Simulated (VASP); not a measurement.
# SiO2 (P4_12_12) in VASP: single point with r2SCAN

Aim: the single point of SiO2 with r2SCAN.

Program: VASP 6.6.1. These are calculated values, not measurements. Logs are shortened: lines on timing, memory, paths and dates and some standing lists are left out, and cuts for length are marked.

### Step 1. The cell of the first run

The structure is tetragonal, space group P4_12_12 (No. 92). The conventional cell has a = 4.980 Å, b = 4.980 Å, c = 6.916 Å, α = 90.00°, β = 90.00°, γ = 90.00°. Si (site symmetry 2) has 4 O at 1.61 Å within 2.1 Å. O (site symmetry 1) has 2 Si at 1.61 Å within 2.1 Å.

### Step 2. Single point, r2SCAN

POSCAR

```
SiO2
1.0
    4.9798880252      0.0000000000      0.0000000000
    0.0000000000      4.9798880252      0.0000000000
    0.0000000000      0.0000000000      6.9156821822
Si O
4 8
Direct
    0.3024410605      0.3024410605      0.0000000000
    0.1975589395      0.8024410605      0.2500000000
    0.6975589395      0.6975589395      0.5000000000
    0.8024410605      0.1975589395      0.7500000000
    0.2381754368      0.1091986991      0.1813999989
    0.3908013009      0.7381754368      0.4313999989
    0.7618245632      0.8908013009      0.6813999989
    0.6091986991      0.2618245632      0.9313999989
    0.7381754368      0.3908013009      0.5686000011
    0.8908013009      0.7618245632      0.3186000011
    0.2618245632      0.6091986991      0.0686000011
    0.1091986991      0.2381754368      0.8186000011
```

INCAR.step1

```
ALGO = Normal
EDIFF = 1E-4
ENCUT = 520
GGA = PE
ISMEAR = -1
LASPH = T
LCHARG = F
LREAL = F
LWAVE = T
NBANDS = 44
NELM = 100
PREC = Accurate
SIGMA = 0.05
```

INCAR.step2

```
ALGO = Normal
EDIFF = 1E-7
ENCUT = 520
ISIF = 2
ISMEAR = -1
ISTART = 1
LASPH = T
LCHARG = F
LMIXTAU = T
LREAL = F
LWAVE = F
METAGGA = R2SCAN
NBANDS = 44
NELM = 100
PREC = Accurate
SIGMA = 0.05
```

KPOINTS

```
k-points
0
Gamma
  6 6 4
```

Potentials or basis: VASP PAW PBE potentials, release 64 (Si, O).

Started as:

```bash
cat potpaw_PBE.64/Si/POTCAR potpaw_PBE.64/O/POTCAR > POTCAR
cp INCAR.step1 INCAR
mpirun -np 1 vasp_std > vasp.out
cp INCAR.step2 INCAR
mpirun -np 1 vasp_std > vasp.out
```

OUTCAR:

```text
EDIFF = 1E-7
   ENCUT = 520
   ISIF = 2
   ISMEAR = -1
   ISTART = 1
   LASPH = T
   LREAL = F
   METAGGA = R2SCAN
   NELM = 100
   PREC = Accurate

 ion  position               nearest neighbor table
   1  0.302  0.302  0.000-   8 1.61  11 1.61   5 1.61  12 1.61   2 3.08   4 3.08   2 3.08   4 3.08

   2  0.198  0.802  0.250-   5 1.61  10 1.61   6 1.61  11 1.61   1 3.08   3 3.08   1 3.08   3 3.08

   3  0.698  0.698  0.500-   6 1.61   9 1.61   7 1.61  10 1.61   2 3.08   4 3.08   4 3.08   2 3.08

   4  0.802  0.198  0.750-   7 1.61  12 1.61   9 1.61   8 1.61   1 3.08   3 3.08   3 3.08   1 3.08

   5  0.238  0.109  0.181-   2 1.61   1 1.61
   6  0.391  0.738  0.431-   3 1.61   2 1.61
   7  0.762  0.891  0.681-   4 1.61   3 1.61
   8  0.609  0.262  0.931-   1 1.61   4 1.61
   9  0.738  0.391  0.569-   3 1.61   4 1.61
  10  0.891  0.762  0.319-   2 1.61   3 1.61
  11  0.262  0.609  0.069-   1 1.61   2 1.61
  12  0.109  0.238  0.819-   4 1.61   1 1.61

  LATTYP: Found a simple tetragonal cell.
 ALAT       =     4.9798880252
 C/A-ratio  =     1.3887224265

  Lattice vectors:

 A1 = (   4.9798880252,   0.0000000000,   0.0000000000)
 A2 = (   0.0000000000,   4.9798880252,   0.0000000000)
 A3 = (   0.0000000000,   0.0000000000,   6.9156821822)

Analysis of symmetry for initial positions (statically):
=====================================================================
 Subroutine PRICEL returns:
 Original cell was already a primitive cell.

 Routine SETGRP: Setting up the symmetry group for a
 simple tetragonal supercell.

 Subroutine GETGRP returns: Found  8 space group operations
 (whereof  2 operations were pure point group operations)
 out of a pool of 16 trial point group operations.

The static configuration has the point symmetry C_2 .
 The point group associated with its full space group is D_4 .

Analysis of symmetry for dynamics (positions and initial velocities):
=====================================================================
 Subroutine PRICEL returns:
 Original cell was already a primitive cell.

 Routine SETGRP: Setting up the symmetry group for a
 simple tetragonal supercell.

 Subroutine GETGRP returns: Found  8 space group operations
 (whereof  2 operations were pure point group operations)
 out of a pool of 16 trial point group operations.

The dynamic configuration has the point symmetry C_2 .
 The point group associated with its full space group is D_4 .

 Subroutine INISYM returns: Found  8 space group operations
 (whereof  2 operations are pure point group operations),
 and found     1 'primitive' translations

----------------------------------------------------------------------------------------

                                     Primitive cell

  volume of cell :     171.5040

  direct lattice vectors                    reciprocal lattice vectors
     4.979888025  0.000000000  0.000000000     0.200807728  0.000000000  0.000000000
     0.000000000  4.979888025  0.000000000     0.000000000  0.200807728  0.000000000
     0.000000000  0.000000000  6.915682182     0.000000000  0.000000000  0.144598895

  length of vectors
     4.979888025  4.979888025  6.915682182     0.200807728  0.200807728  0.144598895

  position of ions in fractional coordinates (direct lattice)
     0.302441061  0.302441061  0.000000000
     0.197558939  0.802441061  0.250000000
     0.697558939  0.697558939  0.500000000
     0.802441061  0.197558939  0.750000000
     0.238175437  0.109198699  0.181399999
     0.390801301  0.738175437  0.431399999
     0.761824563  0.890801301  0.681399999
     0.609198699  0.261824563  0.931399999
     0.738175437  0.390801301  0.568600001
     0.890801301  0.761824563  0.318600001
     0.261824563  0.609198699  0.068600001
     0.109198699  0.238175437  0.818600001

  ion indices of the primitive-cell ions
   primitive index   ion index
                 1           1
                 2           2
                 3           3
                 4           4
                 5           5
                 6           6
                 7           7
                 8           8
                 9           9
                10          10
                11          11
                12          12

----------------------------------------------------------------------------------------

 KPOINTS: k-points

Automatic generation of k-mesh.
 Grid dimensions read from file:
 generate k-points for:    6    6    4

 Generating k-lattice:

  Cartesian coordinates                     Fractional coordinates (reciprocal lattice)
     0.033467955  0.000000000  0.000000000     0.166666667  0.000000000  0.000000000
     0.000000000  0.033467955  0.000000000     0.000000000  0.166666667  0.000000000
     0.000000000  0.000000000  0.036149724     0.000000000  0.000000000  0.250000000

  Length of vectors
     0.033467955  0.033467955  0.036149724

  Shift w.r.t. Gamma in fractional coordinates (k-lattice)
     0.000000000  0.000000000  0.000000000

 Subroutine IBZKPT returns following result:
 ===========================================

 Found     30 irreducible k-points:

 Following reciprocal coordinates:
            Coordinates               Weight
  0.000000  0.000000  0.000000      1.000000
  0.166667  0.000000  0.000000      4.000000
  0.333333  0.000000  0.000000      4.000000
  0.500000  0.000000  0.000000      2.000000
  0.166667  0.166667  0.000000      4.000000
  0.333333  0.166667  0.000000      8.000000
[... 16 lines left out ...]
  0.333333  0.000000  0.500000      4.000000
  0.500000  0.000000  0.500000      2.000000
 [... further k-points ...]
   k-points           NKPTS =     30   k-points in BZ     NKDIM =     30   number of bands    NBANDS=     44
   number of dos      NEDOS =    301   number of ions     NIONS =     12
   total plane-waves  NPLWV =  86400
   dimension x,y,z NGX =    40 NGY =   40 NGZ =   54
   dimension x,y,z NGXF=    80 NGYF=   80 NGZF=  108
   ions per type =               4   8
   NGX,Y,Z   is equivalent  to a cutoff of  13.35, 13.35, 12.98 a.u.
   NGXF,Y,Z  is equivalent  to a cutoff of  26.71, 26.71, 25.96 a.u.
 SYSTEM =  unknown system
   PREC   = accura    normal or accurate (medium, high low for compatibility)
   ISTART =      1    job   : 0-new  1-cont  2-samecut
   ICHARG =      0    charge: 1-file 2-atom 10-const
   ISPIN  =      1    spin polarized calculation?
   LNONCOLLINEAR =      F non collinear calculations
   LSORBIT =      F    spin-orbit coupling
   LASPH  =      T    aspherical Exc in radial PAW
   ENCUT  =  520.0 eV  38.22 Ry    6.18 a.u.   9.26  9.26 12.86*2*pi/ulx,y,z
   NELM   =    100;   NELMIN=  2; NELMDL=  0     # of ELM steps
   EDIFF  = 0.1E-06   stopping-criterion for ELM
   LREAL  =      F    real-space projection
   EDIFFG = 0.1E-05   stopping-criterion for IOM
   NSW    =      0    number of steps for IOM
   IBRION =     -1    ionic relax: 0-MD 1-quasi-New 2-CG
   NFREE  =      0    steps in history (QN), initial steepest desc. (CG)
   ISIF   =      2    stress and relaxation
   ISYM   =      2    0-nonsym 1-usesym 2-fastsym
   POTIM  = 0.5000    time-step for ionic-motion
   TEBEG  =    0.0;   TEEND  =   0.0 temperature during run
   PSTRESS=    0.0 pullay stress
   NELECT =      64.0000    total number of electrons
   NUPDOWN=      -1.0000    fix difference up-down
   EMIN   =  10.00;   EMAX   =-10.00  energy-range for DOS
   EFERMI =   0.00;   METHOD = LEGACY
   ISMEAR =    -1;   SIGMA  =   0.05  broadening in eV -4-tet -1-fermi 0-gaus
   EFERMI_NEDOS =   21; number of points for ismear=-14 and -15
   IALGO  =     38    algorithm
   IMIX   =      4    mixing-type and parameters
     AMIX     =   0.40;   BMIX     =  1.00
     AMIX_MAG =   1.60;   BMIX_MAG =  1.00
  volume/ion in A,a.u.               =      14.29        96.45
  Fermi-wavevector in a.u.,A,eV,Ry     =   1.178628  2.227284 18.900724  1.389164
  Thomas-Fermi vector in A             =   2.314954
   LORBIT       =      0    0 simple, 1 ext, 2 COOP (PROOUT), +10 PAW based schemes
   METAGGA = R2SCAN    functional components
   LHFCALC =     F    Hartree Fock is set to
   AEXX    =    0.0000 exact exchange contribution
   IVDW    =     0    specifies the selected vdW correction
   LEPSILON=     F    determine dielectric tensor
   LRPA    =     F    only Hartree local field effects (RPA)
 non-spin polarized calculation
  energy-cutoff  :      520.00
  volume of cell :      171.50
 maximum number of plane-waves:      4646
 NGX is ok and might be reduce to    40

 number of electron      63.9999965 magnetization

 Free energy of the ion-electron system (eV)
  ---------------------------------------------------
  ext. energy  EPLUGINS =         0.00000000
  ---------------------------------------------------
  free energy    TOTEN  =      -119.16447271 eV

  energy without entropy =     -119.16447271  energy(sigma->0) =     -119.16447271

 E-fermi :   0.7801     XC(G=0):  -8.8878

 val. band max:       -0.3077464572   @ k =   0.0000   0.0000   0.0000
 cond. band min:       6.0402194224   @ k =   0.0000   0.0000   0.0000
 fundamental gap:      6.3479658795
 Fermi energy:         0.7800534731

 k-point     1 :       0.0000    0.0000    0.0000
  band No.  band energies     occupation
      1     -20.7570      2.00000
      2     -19.8557      2.00000
      3     -19.8557      2.00000
      4     -18.7230      2.00000
      5     -18.6771      2.00000
      6     -18.6711      2.00000
[... 36 lines left out ...]
     43      12.0132      0.00000
     44      12.2685      0.00000
[... 1040 lines left out ...]
      4     -19.3333      2.00000
      5     -18.7206      2.00000
      6     -18.7206      2.00000
[... 36 lines left out ...]
     43      12.0945      0.00000
     44      12.0945      0.00000

 [... further k-points ...]

------------------------ aborting loop because EDIFF is reached ----------------------------------------

  FORCE on cell =-STRESS in cart. coord.  units (eV):
  Direction    XX          YY          ZZ          XY          YZ          ZX
  --------------------------------------------------------------------------------------
  -------------------------------------------------------------------------------------
  Total        0.2245365      0.2245365      0.1857579      0.0000000      0.0000000      0.0000000
  in kB        2.0976030      2.0976030      1.7353363      0.0000000      0.0000000      0.0000000
  external PRESSURE =       1.9768474 kB  Pullay stress =       0.0000000 kB

 VOLUME and BASIS-vectors are now :
 -----------------------------------------------------------------------------
  energy-cutoff  :      520.00
  volume of cell :      171.50
      direct lattice vectors                 reciprocal lattice vectors
     4.979888025  0.000000000  0.000000000     0.200807728  0.000000000  0.000000000
     0.000000000  4.979888025  0.000000000     0.000000000  0.200807728  0.000000000
     0.000000000  0.000000000  6.915682182     0.000000000  0.000000000  0.144598895

 POSITION                                       TOTAL-FORCE (eV/Angst)
 -----------------------------------------------------------------------------------
      1.50612      1.50612      0.00000         0.018679      0.018679      0.000000
      0.98382      3.99607      1.72892        -0.018679      0.018679      0.000000
      3.47377      3.47377      3.45784        -0.018679     -0.018679      0.000000
      3.99607      0.98382      5.18676         0.018679     -0.018679      0.000000
      1.18609      0.54380      1.25450         0.000269      0.000570     -0.001592
      1.94615      3.67603      2.98343        -0.000570      0.000269     -0.001592
      3.79380      4.43609      4.71235        -0.000269     -0.000570     -0.001592
      3.03374      1.30386      6.44127         0.000570     -0.000269     -0.001592
      3.67603      1.94615      3.93226         0.000269     -0.000570      0.001592
      4.43609      3.79380      2.20334        -0.000570     -0.000269      0.001592
      1.30386      3.03374      0.47442        -0.000269      0.000570      0.001592
      0.54380      1.18609      5.66118         0.000570      0.000269      0.001592
 -----------------------------------------------------------------------------------
    total drift:                               -0.000000      0.000000     -0.000000

  FREE ENERGIE OF THE ION-ELECTRON SYSTEM (eV)
  ---------------------------------------------------
  free  energy   TOTEN  =      -119.1644727097 eV

  energy  without entropy=     -119.1644727097  energy(sigma->0) =     -119.16447271
```

It took 7.7 min on 1 thread of Intel Xeon 6975P-C (Granite Rapids), shared host; peak memory 0.39 GiB.

Results:

| Item | Value |
| --- | --- |
| Free energy | -119.1645 eV |
| Pressure | 0.2 GPa |
| Largest force | 0.026 eV/Å |
| Band gap on the k mesh | 6.35 eV |

Forces in eV/Å, atoms in the order of the input:
```
Si   0.019  0.019  0.000
Si  -0.019  0.019  0.000
Si  -0.019 -0.019  0.000
Si   0.019 -0.019  0.000
O    0.000  0.001 -0.002
O   -0.001  0.000 -0.002
O    0.000 -0.001 -0.002
O    0.001  0.000 -0.002
O    0.000 -0.001  0.002
O   -0.001  0.000  0.002
O    0.000  0.001  0.002
O    0.001  0.000  0.002
```

Levels at points of the mesh, in eV from the valence-band top:
```
           k point  band 28  band 29  band 30  band 31  band 32  band 33  band 34  band 35  band 36  band 37
(0.00, 0.00, 0.00)    -1.27    -0.69    -0.31    -0.31     0.00     6.35     9.63     9.63    10.12    10.12
(0.50, 0.00, 0.00)    -1.01    -0.65    -0.65    -0.50    -0.50     8.46     8.46    10.04    10.04    10.64
(0.50, 0.50, 0.00)    -1.34    -0.60    -0.60    -0.54    -0.54     9.45     9.45     9.64     9.64    10.59
(0.00, 0.00, 0.50)    -0.85    -0.54    -0.54    -0.40    -0.40     7.63     7.63    10.32    10.32    10.58
(0.50, 0.00, 0.50)    -1.02    -0.94    -0.94    -0.18    -0.18     8.90     8.90     9.61     9.61    10.10
(0.50, 0.50, 0.50)    -1.36    -0.62    -0.62    -0.62    -0.62     9.98     9.98     9.98     9.98    10.63
```

Caveat: the PAW data sets were made with another functional, which shifts forces and pressure a little. A k mesh can miss the band edges.
